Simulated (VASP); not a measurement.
Set up this calculation in VASP 6.6.1, as the native input.

```yaml
Task: relaxation of the atoms
Functional: PBE
Dispersion: D3(BJ)
Potentials_or_basis: VASP PAW PBE potentials, release 64 (Si)
Cutoff: 520 eV
k_mesh: 2 × 2 × 2
Occupations: fermi-dirac, width 0.02 eV
Spin: no spin polarisation
Dipole_correction: no
Further_INCAR_settings: LREAL = Auto; ALGO = Normal; EDIFF = 1e-06; IBRION = 2; EDIFFG = -0.08; NSW = 45
```

The structure of Si (a cell with a defect) lies in POSCAR:

```
Si
1.0
    0.0000000000      5.4300000000      5.4300000000
    5.4300000000      0.0000000000      5.4300000000
    5.4300000000      5.4300000000      0.0000000000
Si
17
Direct
    0.0000000000      0.0000000000      0.0000000000
    0.1250000000      0.1250000000      0.1250000000
    0.0000000000      0.0000000000      0.5000000000
    0.1250000000      0.1250000000      0.6250000000
    0.0000000000      0.5000000000      0.0000000000
    0.1250000000      0.6250000000      0.1250000000
    0.0000000000      0.5000000000      0.5000000000
    0.1250000000      0.6250000000      0.6250000000
    0.5000000000      0.0000000000      0.0000000000
    0.6250000000      0.1250000000      0.1250000000
    0.5000000000      0.0000000000      0.5000000000
    0.6250000000      0.1250000000      0.6250000000
    0.5000000000      0.5000000000      0.0000000000
    0.6250000000      0.6250000000      0.1250000000
    0.5000000000      0.5000000000      0.5000000000
    0.6250000000      0.6250000000      0.6250000000
    0.8082205000      0.3229398000      0.3139529000
```

One way to write it, as run:

INCAR

```
ALGO = Normal
EDIFF = 1E-6
EDIFFG = -0.08
ENCUT = 520
GGA = PE
IBRION = 2
ISIF = 2
ISMEAR = -1
IVDW = 12
LASPH = T
LCHARG = F
LREAL = Auto
LWAVE = F
NELM = 60
NSW = 45
PREC = Accurate
SIGMA = 0.02
```

KPOINTS

```
k-points
0
Gamma
  2 2 2
```

Potentials or basis: VASP PAW PBE potentials, release 64 (Si).

Command:

```console
$ cat potpaw_PBE.64/Si/POTCAR > POTCAR
$ mpirun -np 1 vasp_std > vasp.out
```

Results of the run:

```yaml
Energy_gained_by_relaxing: 57.3 meV/atom
Ionic_steps: 15
Pressure_after_relaxing: 2.0 GPa
Largest_force_after_relaxing: 0.073 eV/Å
Band_gap_on_the_k_mesh: zero (bands 34 and 35 overlap by 0.01 eV)
Dispersion_energy_per_atom: -0.332 eV
```

Caveat: the k points lie up to 0.50 Å⁻¹ apart; the relaxation stopped at a loose force limit of 0.08 eV/Å, so its end isn't a converged minimum.

Run time: 55 min on 1 thread of Oxide Virtual Turin-like Processor (shared host), peak memory 0.51 GiB.
